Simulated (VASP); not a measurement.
A run of VASP 6.6.1 is set up as follows.

Contents of INCAR:

```
SYSTEM = Li3Au
  PREC = Accurate
  ENCUT = 750
  EDIFF = 1E-6
  ISMEAR = -1
  SIGMA = 0.05
  LREAL = .False.
  LASPH = .True.
  NELM = 120
  ALGO = Normal
  ISIF = 2
  LWAVE = .False.
  LCHARG = .True.
  LELF = .True.
  LVHAR = .True.
  NBANDS = 18
  GGA_COMPAT = .False.
```

Contents of KPOINTS:

```
regular mesh
0
Gamma
  4 4 4
  0 0 0
```

POSCAR

```
Li3Au
1.0
    4.3860525386      0.0000000000      0.0000000000
    0.0000000000      4.3860525386      0.0000000000
    0.0000000000      0.0000000000      4.3860525386
Au Li
1 3
Direct
    0.0000000000      0.0000000000      0.0000000000
    0.5000000000      0.0000000000      0.0000000000
    0.0000000000      0.0000000000      0.5000000000
    0.0000000000      0.5000000000      0.0000000000
```

Potentials or basis: VASP PAW LDA potentials, release 64 (Au, Li_sv).

Launch:

```sh
$ cat potpaw_LDA.64/Au/POTCAR potpaw_LDA.64/Li_sv/POTCAR > POTCAR
$ mpirun -np 1 vasp_std > vasp.out
```

Problem. Estimate the band gap on the k mesh.

Solution. Zero (bands 10 and 11 overlap by 1.94 eV).

Problem. Predict the pressure.

Solution. 10.1 GPa.

Caveat: the cell stands under pressure; spin-orbit coupling is left out, which moves the levels of the heavy elements.

Cost: the LDA single point behind this (4 atoms in its input) took 28 s (wall time) on one MPI rank of Intel Xeon (Emerald Rapids). The host was shared with other jobs, which can slow a run.
